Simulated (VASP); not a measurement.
# LiV (Pm-3m) in VASP: notebook

Runs on LiV. Level: PBE. Tasks: single point, relaxation of volume and atoms at fixed shape.

Program: VASP 6.6.1. These are calculated values, not measurements. Logs are shortened: lines on timing, memory, paths and dates and some standing lists are left out, and cuts for length are marked.

## 1. The cell of the first run

Symmetry: Pm-3m, No. 221, cubic system. The conventional cell has a = 2.973 Å, b = 2.973 Å, c = 2.973 Å, α = 90.00°, β = 90.00°, γ = 90.00°. Within 3.4 Å of Li (site symmetry m-3m) lie 8 V at 2.57 Å and 6 Li at 2.97 Å. Within 3.4 Å of V (site symmetry m-3m) lie 8 Li at 2.57 Å and 6 V at 2.97 Å.

## 2. Single point, PBE, collinear spin, ferromagnetic start

File INCAR:

```
SYSTEM = LiV
ALGO = Normal ; EDIFF = 1E-7
ENCUT = 520 ; GGA = PE
ISIF = 2 ; ISMEAR = 0
ISPIN = 2 ; LASPH = .True.
LCHARG = .True. ; LELF = .True.
LMAXMIX = 4 ; LORBIT = 11
LREAL = .False. ; LVHAR = .True.
LWAVE = .False. ; MAGMOM = 0 1.5
NBANDS = 19 ; NELM = 150
PREC = Accurate ; SIGMA = 0.05
```

File KPOINTS:

```
k-points
0
Gamma
  13 13 13
  0 0 0
```

File POSCAR:

```
LiV
1.0
    2.9726644984      0.0000000000      0.0000000000
    0.0000000000      2.9726644984      0.0000000000
    0.0000000000      0.0000000000      2.9726644984
Li V
1 1
Direct
    0.0000000000      0.0000000000      0.0000000000
    0.5000000000      0.5000000000      0.5000000000
```

Potentials or basis: VASP PAW PBE potentials, release 64 (Li_sv, V_sv).

On the command line:

```console
$ cat potpaw_PBE.64/Li_sv/POTCAR potpaw_PBE.64/V_sv/POTCAR > POTCAR
$ mpirun -np 1 vasp_std > vasp.out
```

OUTCAR:

```text
SYSTEM = LiV
   EDIFF = 1E-7
   ENCUT = 520
   GGA = PE
   ISIF = 2
   ISMEAR = 0
   ISPIN = 2
   LASPH = .True.
   LORBIT = 11
   LREAL = .False.
   NELM = 150
   PREC = Accurate

 ion  position               nearest neighbor table
   1  0.000  0.000  0.000-   2 2.57   2 2.57   2 2.57   2 2.57   2 2.57   2 2.57   2 2.57   2 2.57

   2  0.500  0.500  0.500-   1 2.57   1 2.57   1 2.57   1 2.57   1 2.57   1 2.57   1 2.57   1 2.57

  LATTYP: Found a simple cubic cell.
 ALAT       =     2.9726644984

  Lattice vectors:

 A1 = (   2.9726644984,   0.0000000000,   0.0000000000)
 A2 = (   0.0000000000,   2.9726644984,   0.0000000000)
 A3 = (   0.0000000000,   0.0000000000,   2.9726644984)

Analysis of symmetry for initial positions (statically):
=====================================================================
 Subroutine PRICEL returns:
 Original cell was already a primitive cell.

 Routine SETGRP: Setting up the symmetry group for a
 simple cubic supercell.

 Subroutine GETGRP returns: Found 48 space group operations
 (whereof 48 operations were pure point group operations)
 out of a pool of 48 trial point group operations.

The static configuration has the point symmetry O_h .

Analysis of symmetry for dynamics (positions and initial velocities):
=====================================================================
 Subroutine PRICEL returns:
 Original cell was already a primitive cell.

 Routine SETGRP: Setting up the symmetry group for a
 simple cubic supercell.

 Subroutine GETGRP returns: Found 48 space group operations
 (whereof 48 operations were pure point group operations)
 out of a pool of 48 trial point group operations.

The dynamic configuration has the point symmetry O_h .

Analysis of structural, dynamic, and magnetic symmetry:
=====================================================================
 Subroutine PRICEL returns:
 Original cell was already a primitive cell.

 Routine SETGRP: Setting up the symmetry group for a
 simple cubic supercell.

 Subroutine GETGRP returns: Found 48 space group operations
 (whereof 48 operations were pure point group operations)
 out of a pool of 48 trial point group operations.

The overall configuration has the point symmetry O_h .

 Subroutine INISYM returns: Found 48 space group operations
 (whereof 48 operations are pure point group operations),
 and found     1 'primitive' translations

----------------------------------------------------------------------------------------

                                     Primitive cell

  volume of cell :      26.2686

  direct lattice vectors                    reciprocal lattice vectors
     2.972664498  0.000000000  0.000000000     0.336398541  0.000000000  0.000000000
     0.000000000  2.972664498  0.000000000     0.000000000  0.336398541  0.000000000
     0.000000000  0.000000000  2.972664498     0.000000000  0.000000000  0.336398541

  length of vectors
     2.972664498  2.972664498  2.972664498     0.336398541  0.336398541  0.336398541

  position of ions in fractional coordinates (direct lattice)
     0.000000000  0.000000000  0.000000000
     0.500000000  0.500000000  0.500000000

  ion indices of the primitive-cell ions
   primitive index   ion index
                 1           1
                 2           2

----------------------------------------------------------------------------------------

 KPOINTS: k-points

Automatic generation of k-mesh.
 Grid dimensions read from file:
 generate k-points for:   13   13   13

 Generating k-lattice:

  Cartesian coordinates                     Fractional coordinates (reciprocal lattice)
     0.025876811  0.000000000  0.000000000     0.076923077  0.000000000  0.000000000
     0.000000000  0.025876811  0.000000000     0.000000000  0.076923077  0.000000000
     0.000000000  0.000000000  0.025876811     0.000000000  0.000000000  0.076923077

  Length of vectors
     0.025876811  0.025876811  0.025876811

  Shift w.r.t. Gamma in fractional coordinates (k-lattice)
     0.000000000  0.000000000  0.000000000

 Subroutine IBZKPT returns following result:
 ===========================================

 Found     84 irreducible k-points:

 Following reciprocal coordinates:
            Coordinates               Weight
  0.000000  0.000000  0.000000      1.000000
  0.076923  0.000000  0.000000      6.000000
  0.153846  0.000000  0.000000      6.000000
  0.230769  0.000000  0.000000      6.000000
  0.307692  0.000000  0.000000      6.000000
  0.384615  0.000000  0.000000      6.000000
[... 16 lines left out ...]
  0.307692  0.307692  0.000000     12.000000
  0.384615  0.307692  0.000000     24.000000
 [... further k-points ...]
   k-points           NKPTS =     84   k-points in BZ     NKDIM =     84   number of bands    NBANDS=     19
   number of dos      NEDOS =    301   number of ions     NIONS =      2
   total plane-waves  NPLWV =  13824
   dimension x,y,z NGX =    24 NGY =   24 NGZ =   24
   dimension x,y,z NGXF=    48 NGYF=   48 NGZF=   48
   ions per type =               1   1
   NGX,Y,Z   is equivalent  to a cutoff of  13.42, 13.42, 13.42 a.u.
   NGXF,Y,Z  is equivalent  to a cutoff of  26.84, 26.84, 26.84 a.u.
 SYSTEM =  LiV
   PREC   = accura    normal or accurate (medium, high low for compatibility)
   ISTART =      0    job   : 0-new  1-cont  2-samecut
   ICHARG =      2    charge: 1-file 2-atom 10-const
   ISPIN  =      2    spin polarized calculation?
   LNONCOLLINEAR =      F non collinear calculations
   LSORBIT =      F    spin-orbit coupling
   LASPH  =      T    aspherical Exc in radial PAW
   ENCUT  =  520.0 eV  38.22 Ry    6.18 a.u.   5.53  5.53  5.53*2*pi/ulx,y,z
   NELM   =    150;   NELMIN=  2; NELMDL= -5     # of ELM steps
   EDIFF  = 0.1E-06   stopping-criterion for ELM
   LREAL  =      F    real-space projection
   EDIFFG = 0.1E-05   stopping-criterion for IOM
   NSW    =      0    number of steps for IOM
   IBRION =     -1    ionic relax: 0-MD 1-quasi-New 2-CG
   NFREE  =      0    steps in history (QN), initial steepest desc. (CG)
   ISIF   =      2    stress and relaxation
   ISYM   =      2    0-nonsym 1-usesym 2-fastsym
   POTIM  = 0.5000    time-step for ionic-motion
   TEBEG  =    0.0;   TEEND  =   0.0 temperature during run
   PSTRESS=    0.0 pullay stress
   NELECT =      16.0000    total number of electrons
   NUPDOWN=      -1.0000    fix difference up-down
   EMIN   =  10.00;   EMAX   =-10.00  energy-range for DOS
   EFERMI =   0.00;   METHOD = LEGACY
   ISMEAR =     0;   SIGMA  =   0.05  broadening in eV -4-tet -1-fermi 0-gaus
   EFERMI_NEDOS =   21; number of points for ismear=-14 and -15
   IALGO  =     38    algorithm
   IMIX   =      4    mixing-type and parameters
     AMIX     =   0.40;   BMIX     =  1.00
     AMIX_MAG =   1.60;   BMIX_MAG =  1.00
  volume/ion in A,a.u.               =      13.13        88.63
  Fermi-wavevector in a.u.,A,eV,Ry     =   1.387721  2.622413 26.201698  1.925770
  Thomas-Fermi vector in A             =   2.511916
   LORBIT       =     11    0 simple, 1 ext, 2 COOP (PROOUT), +10 PAW based schemes
   GGA     = PE    functional components
   LHFCALC =     F    Hartree Fock is set to
   AEXX    =    0.0000 exact exchange contribution
   IVDW    =     0    specifies the selected vdW correction
   LEPSILON=     F    determine dielectric tensor
   LRPA    =     F    only Hartree local field effects (RPA)
 spin polarized calculation
 Gauss-broadening in eV      SIGMA  =   0.05
  energy-cutoff  :      520.00
  volume of cell :       26.27
 maximum number of plane-waves:       739
 NGX is ok and might be reduce to    24

 number of electron      16.0000010 magnetization       0.0001833

 number of electron      16.0000010 magnetization      -0.0001057

 Free energy of the ion-electron system (eV)
  ---------------------------------------------------
  ext. energy  EPLUGINS =         0.00000000
  ---------------------------------------------------
  free energy    TOTEN  =        -9.31073657 eV

  energy without entropy =       -9.30928203  energy(sigma->0) =       -9.31000930

 E-fermi :   5.9051     XC(G=0): -10.8173

 val. band max:        5.8948110659   @ k =   0.4615   0.3846   0.1538
 cond. band min:       5.9662317642   @ k =   0.4615   0.3077   0.1538
 fundamental gap:      0.0714206984
 Fermi energy:         5.9051355018

 spin component 1

 k-point     1 :       0.0000    0.0000    0.0000
  band No.  band energies     occupation
      1     -58.2978      1.00000
      2     -38.5374      1.00000
      3     -32.0412      1.00000
      4     -32.0412      1.00000
      5     -32.0412      1.00000
      6       0.5368      1.00000
[... 11 lines left out ...]
     18      29.5360      0.00000
     19      29.5360      0.00000

 k-point     2 :       0.0769    0.0000    0.0000
  band No.  band energies     occupation
      1     -58.2968      1.00000
      2     -38.5370      1.00000
      3     -32.0507      1.00000
      4     -32.0404      1.00000
      5     -32.0404      1.00000
      6       0.6259      1.00000
[... 11 lines left out ...]
     18      28.7938      0.00000
     19      29.1521      0.00000

 k-point     3 :       0.1538    0.0000    0.0000
  band No.  band energies     occupation
      1     -58.2941      1.00000
      2     -38.5359      1.00000
      3     -32.0770      1.00000
      4     -32.0380      1.00000
      5     -32.0380      1.00000
      6       0.8819      1.00000
[... 434 lines left out ...]
      1     -58.2750      1.00000
      2     -38.5250      1.00000
      3     -32.1449      1.00000
      4     -32.1437      1.00000
      5     -32.0212      1.00000
      6       3.0609      1.00000
[... 11 lines left out ...]
     18      24.6341      0.00000
     19      27.1014      0.00000

 k-point    24 :       0.3846    0.3077    0.0000
  band No.  band energies     occupation
      1     -58.2717      1.00000
      2     -38.5226      1.00000
      3     -32.1769      1.00000
      4     -32.1418      1.00000
      5     -32.0183      1.00000
      6       3.5679      1.00000
[... 11 lines left out ...]
     18      24.0929      0.00000
     19      27.2699      0.00000

 [... further k-points ...]

 spin component 2

 k-point     1 :       0.0000    0.0000    0.0000
  band No.  band energies     occupation
      1     -58.2979      1.00000
      2     -38.5374      1.00000
      3     -32.0414      1.00000
      4     -32.0414      1.00000
      5     -32.0414      1.00000
      6       0.5368      1.00000
[... 11 lines left out ...]
     18      29.5361      0.00000
     19      29.5361      0.00000

 k-point     2 :       0.0769    0.0000    0.0000
  band No.  band energies     occupation
      1     -58.2970      1.00000
      2     -38.5370      1.00000
      3     -32.0509      1.00000
      4     -32.0405      1.00000
      5     -32.0405      1.00000
      6       0.6259      1.00000
[... 11 lines left out ...]
     18      28.7938      0.00000
     19      29.1521      0.00000

 k-point     3 :       0.1538    0.0000    0.0000
  band No.  band energies     occupation
      1     -58.2942      1.00000
      2     -38.5359      1.00000
      3     -32.0771      1.00000
      4     -32.0381      1.00000
      5     -32.0381      1.00000
      6       0.8819      1.00000
[... 434 lines left out ...]
      1     -58.2751      1.00000
      2     -38.5250      1.00000
      3     -32.1450      1.00000
      4     -32.1439      1.00000
      5     -32.0213      1.00000
      6       3.0608      1.00000
[... 11 lines left out ...]
     18      24.6341      0.00000
     19      27.1014      0.00000

 k-point    24 :       0.3846    0.3077    0.0000
  band No.  band energies     occupation
      1     -58.2718      1.00000
      2     -38.5226      1.00000
      3     -32.1770      1.00000
      4     -32.1419      1.00000
      5     -32.0185      1.00000
      6       3.5679      1.00000
[... 11 lines left out ...]
     18      24.0929      0.00000
     19      27.2700      0.00000

 [... further k-points ...]

------------------------ aborting loop because EDIFF is reached ----------------------------------------

  FORCE on cell =-STRESS in cart. coord.  units (eV):
  Direction    XX          YY          ZZ          XY          YZ          ZX
  --------------------------------------------------------------------------------------
  -------------------------------------------------------------------------------------
  Total        0.0060968      0.0060968      0.0060968     -0.0000000      0.0000000     -0.0000000
  in kB        0.3718552      0.3718552      0.3718552     -0.0000000      0.0000000     -0.0000000
  external PRESSURE =       0.3718552 kB  Pullay stress =       0.0000000 kB

 VOLUME and BASIS-vectors are now :
 -----------------------------------------------------------------------------
  energy-cutoff  :      520.00
  volume of cell :       26.27
      direct lattice vectors                 reciprocal lattice vectors
     2.972664498  0.000000000  0.000000000     0.336398541  0.000000000  0.000000000
     0.000000000  2.972664498  0.000000000     0.000000000  0.336398541  0.000000000
     0.000000000  0.000000000  2.972664498     0.000000000  0.000000000  0.336398541

 POSITION                                       TOTAL-FORCE (eV/Angst)
 -----------------------------------------------------------------------------------
      0.00000      0.00000      0.00000         0.000000      0.000000      0.000000
      1.48633      1.48633      1.48633         0.000000      0.000000      0.000000
 -----------------------------------------------------------------------------------
    total drift:                                0.000000     -0.000000     -0.000000

  FREE ENERGIE OF THE ION-ELECTRON SYSTEM (eV)
  ---------------------------------------------------
  free  energy   TOTEN  =        -9.3107365706 eV

  energy  without entropy=       -9.3092820332  energy(sigma->0) =       -9.31000930

 total charge

# of ion       s       p       d       tot
------------------------------------------
    1        2.072   0.117   0.000   2.189
    2        2.300   6.127   2.945  11.372
--------------------------------------------------
tot          4.372   6.245   2.945  13.561

 magnetization (x)

# of ion       s       p       d       tot
------------------------------------------
    1        0.000   0.000   0.000   0.000
    2       -0.000  -0.000  -0.000  -0.000
--------------------------------------------------
tot         -0.000   0.000  -0.000  -0.000
```

Wall time 30 s (1 thread of Intel Xeon 6975P-C (Granite Rapids), shared host); peak memory 0.19 GiB.

What came out:

- Free energy: -9.3107 eV
- Band gap on the k mesh: zero (filled and empty bands overlap)
- Net moment: 0.00 μB per cell
- Valence electrons inside the program's atomic spheres: Li 2.19; V 11.37

Levels at points of the mesh, in eV from the Fermi level:
Spin up:
```csv
k point,band 6,band 7,band 8,band 9,band 10,band 11
"(0.00, 0.00, 0.00)",-5.37,-1.23,-1.23,1.59,1.59,1.59
```
Spin down:
```
           k point  band 4  band 5  band 6  band 7  band 8  band 9  band 10  band 11  band 12  band 13
(0.00, 0.00, 0.00)  -37.95  -37.95   -5.37   -1.23   -1.23    1.59     1.59     1.59     8.44     8.44
```

Caveat: the cutoff is under 1.25 times the usual one of these potentials, so pressure, stress and relaxed cells hold a basis-set (Pulay) error; the moments typed at the start vanished in this run.

## 3. Relaxation of volume and atoms at fixed shape, PBE, collinear spin, ferromagnetic start

This run uses another cell than the first one, of 17.48 Å³/atom.

File INCAR:

```
SYSTEM = LiV
PREC = Accurate
ENCUT = 600
EDIFF = 1E-6
ISMEAR = 0
SIGMA = 0.05
LREAL = .False.
LASPH = .True.
NELM = 150
ALGO = Normal
ISIF = 8
LWAVE = .False.
LCHARG = .False.
ISPIN = 2
MAGMOM = 0 1.5
LORBIT = 11
LMAXMIX = 4
GGA = PE
IBRION = 2
NSW = 80
EDIFFG = -0.03
```

File KPOINTS:

```
Automatic mesh
0
Gamma
  13 13 13
  0 0 0
```

File POSCAR:

```
LiV
1.0
    3.2700000000      0.0000000000      0.0000000000
    0.0000000000      3.2700000000      0.0000000000
    0.0000000000      0.0000000000      3.2700000000
Li V
1 1
Direct
    0.0000000000      0.0000000000      0.0000000000
    0.5000000000      0.5000000000      0.5000000000
```

Potentials or basis: VASP PAW PBE potentials, release 64 (Li_sv, V_sv).

On the command line:

```console
$ cat potpaw_PBE.64/Li_sv/POTCAR potpaw_PBE.64/V_sv/POTCAR > POTCAR
$ mpirun -np 1 vasp_std > vasp.out
```

It took 2.3 min on 1 thread of Intel Xeon 6975P-C (Granite Rapids), shared host; peak memory 0.23 GiB.

The run converged. Its results:

```
Free energy                                           : -9.3259 eV
Relaxed volume                                        : 13.10 Å³/atom
Relaxed cell                                          : a = 2.970 Å, b = 2.970 Å, c = 2.970 Å, α = 90.00°, β = 90.00°, γ = 90.00°
Space group after relaxing (to 0.1 Å)                 : Pm-3m (No. 221)
Energy gained by relaxing                             : 219.8 meV/atom
Ionic steps                                           : 4
Pressure after relaxing                               : 0.1 GPa
Band gap on the k mesh                                : zero (filled and empty bands overlap)
Net moment                                            : 0.00 μB per cell
Valence electrons inside the program's atomic spheres : Li 2.19; V 11.37
```

Step by step:
| step | energy change (eV) | largest force (eV/Å) | pressure (GPa) | volume (Å³) |
| --- | --- | --- | --- | --- |
| 1 | 0.0000 | 0.0000 | -12.58 | 34.97 |
| 2 | -0.3981 | 0.0000 | -5.50 | 28.47 |
| 3 | -0.4389 | 0.0000 | -0.76 | 26.49 |
| 4 | -0.4396 | 0.0000 | 0.08 | 26.20 |

Final structure:
```yaml
crystal:
  lattice:
    - [2.97026, 0.00000, 0.00000]
    - [0.00000, 2.97026, 0.00000]
    - [0.00000, 0.00000, 2.97026]
  atoms:
    - { symbol: Li, position: [0.00000, 0.00000, 0.00000] }
    - { symbol: V, position: [0.50000, 0.50000, 0.50000] }
```

Levels at points of the mesh, in eV from the Fermi level:
Spin up:
| k point | band 6 | band 7 | band 8 | band 9 | band 10 | band 11 |
| --- | --- | --- | --- | --- | --- | --- |
| (0.00, 0.00, 0.00) | -5.38 | -1.24 | -1.24 | 1.60 | 1.60 | 1.60 |
Spin down:
| k point | band 4 | band 5 | band 6 | band 7 | band 8 | band 9 | band 10 | band 11 | band 12 | band 13 |
| --- | --- | --- | --- | --- | --- | --- | --- | --- | --- | --- |
| (0.00, 0.00, 0.00) | -37.94 | -37.94 | -5.38 | -1.24 | -1.24 | 1.60 | 1.60 | 1.60 | 8.45 | 8.45 |

Caveat: the cutoff is under 1.25 times the usual one of these potentials, so pressure, stress and relaxed cells hold a basis-set (Pulay) error; the volume moved by over 15 % at a fixed basis, so the end points are rough; the moments typed at the start vanished in this run.

The gap in the log of VASP goes by the Fermi energy; the results here count the filled bands.